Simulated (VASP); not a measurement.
# ZrC (anti NiAs type) (P6_3/mmc) in VASP: single point with LDA

Aim: the single point of ZrC (anti NiAs type) with LDA.

All numbers are computed with VASP 6.6.1; they aren't measurements. Logs are shortened: lines on timing, memory, paths and dates and some standing lists are left out, and cuts for length are marked.

## 1. The cell of the first run

Symmetry: P6_3/mmc, No. 194, hexagonal system. The conventional cell has a = 2.894 Å, b = 2.894 Å, c = 4.487 Å, α = 90.00°, β = 90.00°, γ = 120.00°. C (site symmetry -3m) has 6 Zr at 2.01 Å and 2 C at 2.24 Å within 2.7 Å. Zr (site symmetry -6m2) has 6 C at 2.01 Å and 12 Zr at 2.80 to 2.89 Å within 2.9 Å.

## 2. Single point, LDA

INCAR

```
SYSTEM = ZrC
PREC = Accurate
ENCUT = 600
EDIFF = 1E-6
ISMEAR = -1
SIGMA = 0.08
LREAL = .False.
LASPH = .True.
NELM = 120
ALGO = Normal
ISIF = 2
LWAVE = .False.
LCHARG = .True.
LELF = .True.
LVHAR = .True.
NBANDS = 24
GGA_COMPAT = .False.
```

KPOINTS

```
Automatic mesh
0
Gamma
  13 13 8
  0 0 0
```

POSCAR

```
ZrC
1.0
    2.8939916053      0.0000000000      0.0000000000
   -1.4469958027      2.5062702486      0.0000000000
    0.0000000000      0.0000000000      4.4865335372
C Zr
2 2
Direct
    0.0000000000      0.0000000000      0.0000000000
    0.0000000000      0.0000000000      0.5000000000
    0.3333333333      0.6666666667      0.2500000000
    0.6666666667      0.3333333333      0.7500000000
```

Potentials or basis: VASP PAW LDA potentials, release 64 (C, Zr_sv).

On the command line:

```bash
cat potpaw_LDA.64/C/POTCAR potpaw_LDA.64/Zr_sv/POTCAR > POTCAR
mpirun -np 1 vasp_std > vasp.out
```

OUTCAR:

```text
SYSTEM = ZrC
   PREC = Accurate
   ENCUT = 600
   EDIFF = 1E-6
   ISMEAR = -1
   LREAL = .False.
   LASPH = .True.
   NELM = 120
   ISIF = 2

 ion  position               nearest neighbor table
   1  0.000  0.000  0.000-   3 2.01   4 2.01   4 2.01   3 2.01   4 2.01   3 2.01
   2  0.000  0.000  0.500-   3 2.01   4 2.01   4 2.01   3 2.01   4 2.01   3 2.01
   3  0.333  0.667  0.250-   1 2.01   2 2.01   1 2.01   2 2.01   1 2.01   2 2.01   4 2.80   4 2.80
                             4 2.80   4 2.80   4 2.80   4 2.80
   4  0.667  0.333  0.750-   1 2.01   2 2.01   1 2.01   2 2.01   1 2.01   2 2.01   3 2.80   3 2.80
                             3 2.80   3 2.80   3 2.80   3 2.80

  LATTYP: Found a hexagonal cell.
 ALAT       =     2.8939916053
 C/A-ratio  =     1.5502925195

  Lattice vectors:

 A1 = (   2.8939916053,   0.0000000000,   0.0000000000)
 A2 = (  -1.4469958027,   2.5062702486,   0.0000000000)
 A3 = (   0.0000000000,   0.0000000000,   4.4865335372)

Analysis of symmetry for initial positions (statically):
=====================================================================
 Subroutine PRICEL returns:
 Original cell was already a primitive cell.

 Routine SETGRP: Setting up the symmetry group for a
 hexagonal supercell.

 Subroutine GETGRP returns: Found 24 space group operations
 (whereof 12 operations were pure point group operations)
 out of a pool of 24 trial point group operations.

The static configuration has the point symmetry D_3d.
 The point group associated with its full space group is D_6h.

Analysis of symmetry for dynamics (positions and initial velocities):
=====================================================================
 Subroutine PRICEL returns:
 Original cell was already a primitive cell.

 Routine SETGRP: Setting up the symmetry group for a
 hexagonal supercell.

 Subroutine GETGRP returns: Found 24 space group operations
 (whereof 12 operations were pure point group operations)
 out of a pool of 24 trial point group operations.

The dynamic configuration has the point symmetry D_3d.
 The point group associated with its full space group is D_6h.

 Subroutine INISYM returns: Found 24 space group operations
 (whereof 12 operations are pure point group operations),
 and found     1 'primitive' translations

----------------------------------------------------------------------------------------

                                     Primitive cell

  volume of cell :      32.5414

  direct lattice vectors                    reciprocal lattice vectors
     2.893991605  0.000000000  0.000000000     0.345543504  0.199499635  0.000000000
    -1.446995803  2.506270249  0.000000000     0.000000000  0.398999270  0.000000000
     0.000000000  0.000000000  4.486533537     0.000000000  0.000000000  0.222889229

  length of vectors
     2.893991605  2.893991605  4.486533537     0.398999270  0.398999270  0.222889229

  position of ions in fractional coordinates (direct lattice)
     0.000000000  0.000000000  0.000000000
     0.000000000  0.000000000  0.500000000
     0.333333333  0.666666667  0.250000000
     0.666666667  0.333333333  0.750000000

  ion indices of the primitive-cell ions
   primitive index   ion index
                 1           1
                 2           2
                 3           3
                 4           4

----------------------------------------------------------------------------------------

 KPOINTS: Automatic mesh

Automatic generation of k-mesh.
 Grid dimensions read from file:
 generate k-points for:   13   13    8

 Generating k-lattice:

  Cartesian coordinates                     Fractional coordinates (reciprocal lattice)
     0.026580270  0.015346126  0.000000000     0.076923077  0.000000000  0.000000000
     0.000000000  0.030692252  0.000000000     0.000000000  0.076923077  0.000000000
     0.000000000  0.000000000  0.027861154     0.000000000  0.000000000  0.125000000

  Length of vectors
     0.030692252  0.030692252  0.027861154

  Shift w.r.t. Gamma in fractional coordinates (k-lattice)
     0.000000000  0.000000000  0.000000000

 Subroutine IBZKPT returns following result:
 ===========================================

 Found    105 irreducible k-points:

 Following reciprocal coordinates:
            Coordinates               Weight
  0.000000  0.000000  0.000000      1.000000
  0.076923 -0.000000  0.000000      6.000000
  0.153846  0.000000  0.000000      6.000000
  0.230769 -0.000000  0.000000      6.000000
  0.307692  0.000000  0.000000      6.000000
  0.384615  0.000000  0.000000      6.000000
[... 16 lines left out ...]
  0.076923 -0.000000  0.125000     12.000000
  0.153846  0.000000  0.125000     12.000000
 [... further k-points ...]
   k-points           NKPTS =    105   k-points in BZ     NKDIM =    105   number of bands    NBANDS=     24
   number of dos      NEDOS =    301   number of ions     NIONS =      4
   total plane-waves  NPLWV =  20736
   dimension x,y,z NGX =    24 NGY =   24 NGZ =   36
   dimension x,y,z NGXF=    48 NGYF=   48 NGZF=   72
   ions per type =               2   2
   NGX,Y,Z   is equivalent  to a cutoff of  13.79, 13.79, 13.34 a.u.
   NGXF,Y,Z  is equivalent  to a cutoff of  27.57, 27.57, 26.68 a.u.
 SYSTEM =  ZrC
   PREC   = accura    normal or accurate (medium, high low for compatibility)
   ISTART =      0    job   : 0-new  1-cont  2-samecut
   ICHARG =      2    charge: 1-file 2-atom 10-const
   ISPIN  =      1    spin polarized calculation?
   LNONCOLLINEAR =      F non collinear calculations
   LSORBIT =      F    spin-orbit coupling
   LASPH  =      T    aspherical Exc in radial PAW
   ENCUT  =  600.0 eV  44.10 Ry    6.64 a.u.   5.78  5.78  8.96*2*pi/ulx,y,z
   NELM   =    120;   NELMIN=  2; NELMDL= -5     # of ELM steps
   EDIFF  = 0.1E-05   stopping-criterion for ELM
   LREAL  =      F    real-space projection
   EDIFFG = 0.1E-04   stopping-criterion for IOM
   NSW    =      0    number of steps for IOM
   IBRION =     -1    ionic relax: 0-MD 1-quasi-New 2-CG
   NFREE  =      0    steps in history (QN), initial steepest desc. (CG)
   ISIF   =      2    stress and relaxation
   ISYM   =      2    0-nonsym 1-usesym 2-fastsym
   POTIM  = 0.5000    time-step for ionic-motion
   TEBEG  =    0.0;   TEEND  =   0.0 temperature during run
   PSTRESS=    0.0 pullay stress
   NELECT =      32.0000    total number of electrons
   NUPDOWN=      -1.0000    fix difference up-down
   EMIN   =  10.00;   EMAX   =-10.00  energy-range for DOS
   EFERMI =   0.00;   METHOD = LEGACY
   ISMEAR =    -1;   SIGMA  =   0.08  broadening in eV -4-tet -1-fermi 0-gaus
   EFERMI_NEDOS =   21; number of points for ismear=-14 and -15
   IALGO  =     38    algorithm
   IMIX   =      4    mixing-type and parameters
     AMIX     =   0.40;   BMIX     =  1.00
     AMIX_MAG =   1.60;   BMIX_MAG =  1.00
  volume/ion in A,a.u.               =       8.14        54.90
  Fermi-wavevector in a.u.,A,eV,Ry     =   1.627969  3.076415 36.059290  2.650283
  Thomas-Fermi vector in A             =   2.720677
   LORBIT       =      0    0 simple, 1 ext, 2 COOP (PROOUT), +10 PAW based schemes
   GGA     = CA    functional components
   LHFCALC =     F    Hartree Fock is set to
   AEXX    =    0.0000 exact exchange contribution
   IVDW    =     0    specifies the selected vdW correction
   LEPSILON=     F    determine dielectric tensor
   LRPA    =     F    only Hartree local field effects (RPA)
 non-spin polarized calculation
  energy-cutoff  :      600.00
  volume of cell :       32.54
 maximum number of plane-waves:      1102
 NGX is ok and might be reduce to    24

 number of electron      32.0000001 magnetization

 Free energy of the ion-electron system (eV)
  ---------------------------------------------------
  ext. energy  EPLUGINS =         0.00000000
  ---------------------------------------------------
  free energy    TOTEN  =       -32.51058914 eV

  energy without entropy =      -32.49127685  energy(sigma->0) =      -32.50093299

 E-fermi :  16.2113     XC(G=0): -14.7861

 val. band max:       16.1901649929   @ k =   0.3846   0.2308   0.5000
 cond. band min:      16.2347027552   @ k =   0.3846   0.2308   0.0000
 fundamental gap:      0.0445377623
 Fermi energy:        16.2113180101

 k-point     1 :       0.0000    0.0000    0.0000
  band No.  band energies     occupation
      1     -30.8287      2.00000
      2     -29.9801      2.00000
      3     -11.4019      2.00000
      4      -8.1072      2.00000
      5      -8.1072      2.00000
      6      -7.7679      2.00000
[... 16 lines left out ...]
     23      23.5545      0.00000
     24      28.7439      0.00000

 k-point     2 :       0.0769   -0.0000    0.0000
  band No.  band energies     occupation
      1     -30.7963      2.00000
      2     -29.9668      2.00000
      3     -11.3361      2.00000
      4      -8.3223      2.00000
      5      -8.1959      2.00000
      6      -7.9275      2.00000
[... 16 lines left out ...]
     23      23.8673      0.00000
     24      28.4630      0.00000

 k-point     3 :       0.1538    0.0000    0.0000
  band No.  band energies     occupation
      1     -30.7035      2.00000
      2     -29.9313      2.00000
      3     -11.1436      2.00000
      4      -8.8805      2.00000
      5      -8.3937      2.00000
      6      -8.3478      2.00000
[... 16 lines left out ...]
     23      24.5241      0.00000
     24      27.4820      0.00000
[... 514 lines left out ...]
 k-point    23 :       0.0769   -0.0000    0.1250
  band No.  band energies     occupation
      1     -30.7672      2.00000
      2     -30.0013      2.00000
      3     -11.2139      2.00000
      4      -8.3053      2.00000
      5      -8.1790      2.00000
      6      -7.9880      2.00000
[... 16 lines left out ...]
     23      23.8406      0.00000
     24      27.3928      0.00000

 k-point    24 :       0.1538    0.0000    0.1250
  band No.  band energies     occupation
      1     -30.6763      2.00000
      2     -29.9631      2.00000
      3     -11.0410      2.00000
      4      -8.8570      2.00000
      5      -8.4246      2.00000
      6      -8.3699      2.00000
[... 16 lines left out ...]
     23      24.2814      0.00000
     24      26.6596      0.00000

 [... further k-points ...]
[... 5 lines left out ...]
  --------------------------------------------------------------------------------------
  -------------------------------------------------------------------------------------
  Total       49.0185024     49.0185024     49.0320676     -0.0000000      0.0000000      0.0000000
  in kB     2413.4290530   2413.4290532   2414.0969396     -0.0000000      0.0000000      0.0000000
  external PRESSURE =    2413.6516819 kB  Pullay stress =       0.0000000 kB

 VOLUME and BASIS-vectors are now :
 -----------------------------------------------------------------------------
  energy-cutoff  :      600.00
  volume of cell :       32.54
      direct lattice vectors                 reciprocal lattice vectors
     2.893991605  0.000000000  0.000000000     0.345543504  0.199499635  0.000000000
    -1.446995803  2.506270249  0.000000000     0.000000000  0.398999270  0.000000000
     0.000000000  0.000000000  4.486533537     0.000000000  0.000000000  0.222889229

 POSITION                                       TOTAL-FORCE (eV/Angst)
 -----------------------------------------------------------------------------------
      0.00000      0.00000      0.00000         0.000000      0.000000     -0.000000
      0.00000      0.00000      2.24327         0.000000      0.000000     -0.000000
     -0.00000      1.67085      1.12163        -0.000000      0.000000      0.000000
      1.44700      0.83542      3.36490         0.000000     -0.000000     -0.000000
 -----------------------------------------------------------------------------------
    total drift:                               -0.000000      0.000000     -0.000000

  FREE ENERGIE OF THE ION-ELECTRON SYSTEM (eV)
  ---------------------------------------------------
  free  energy   TOTEN  =       -32.5105891415 eV

  energy  without entropy=      -32.4912768478  energy(sigma->0) =      -32.50093299
```

Run time: 74 s. Hardware: 1 thread of Intel Xeon 8481C, shared host; peak memory 0.2 GiB.

What came out:

```yaml
Free_energy: -32.5106 eV
Pressure: 241.4 GPa
Band_gap_on_the_k_mesh: zero (bands 16 and 17 overlap by 1.81 eV)
```

Caveat: the cell stands under pressure.

The gap in the log of VASP goes by the Fermi energy; the results here count the filled bands.